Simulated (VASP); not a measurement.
A run of VASP 6.6.1 is set up as follows.

The input POSCAR:

```
TaN
1.0
    0.0000000000      2.1790000000      2.1790000000
    2.1790000000      0.0000000000      2.1790000000
    2.1790000000      2.1790000000      0.0000000000
Ta N
1 1
Direct
    0.5000000000      0.5000000000      0.5000000000
    0.0000000000      0.0000000000      0.0000000000
```

INCAR.step1

```
PREC = Accurate
ENCUT = 660
ISMEAR = 1
SIGMA = 0.2
LREAL = F
LASPH = T
NELM = 120
NBANDS = 15
GGA = PE
ALGO = Normal
EDIFF = 1E-5
LWAVE = T
LCHARG = F
GGA_COMPAT = F
```

The input INCAR.step2:

```
PREC = Accurate
ENCUT = 660
EDIFF = 1E-6
ISMEAR = 1
SIGMA = 0.2
LREAL = F
LASPH = T
NELM = 120
ALGO = Normal
ISIF = 2
LWAVE = F
LCHARG = T
METAGGA = R2SCAN
LMIXTAU = T
LELF = T
LVHAR = T
NBANDS = 15
ISTART = 1
GGA_COMPAT = F
```

The input KPOINTS:

```
Automatic mesh
0
Gamma
  12 12 12
```

Potentials or basis: VASP PAW PBE potentials, release 64 (Ta_pv, N).

Run with:

```console
$ cat potpaw_PBE.64/Ta_pv/POTCAR potpaw_PBE.64/N/POTCAR > POTCAR
$ cp INCAR.step1 INCAR
$ mpirun -np 1 vasp_std > vasp.out
$ cp INCAR.step2 INCAR
$ mpirun -np 1 vasp_std > vasp.out
```

Question: What does it give for the band gap on the k mesh?

Answer: Zero (bands 8 and 9 overlap by 4.26 eV).

Question: Predict the pressure.

Answer: 12.0 GPa.

Caveat: the cell stands under pressure; the PAW data sets were made with another functional, which shifts forces and pressure a little; spin-orbit coupling is left out, which moves the levels of the heavy elements.

The r2SCAN single point behind this (2 atoms in its input) needed 69 s on one MPI rank of Intel Xeon 8481C. The host was shared, so the time is rough.
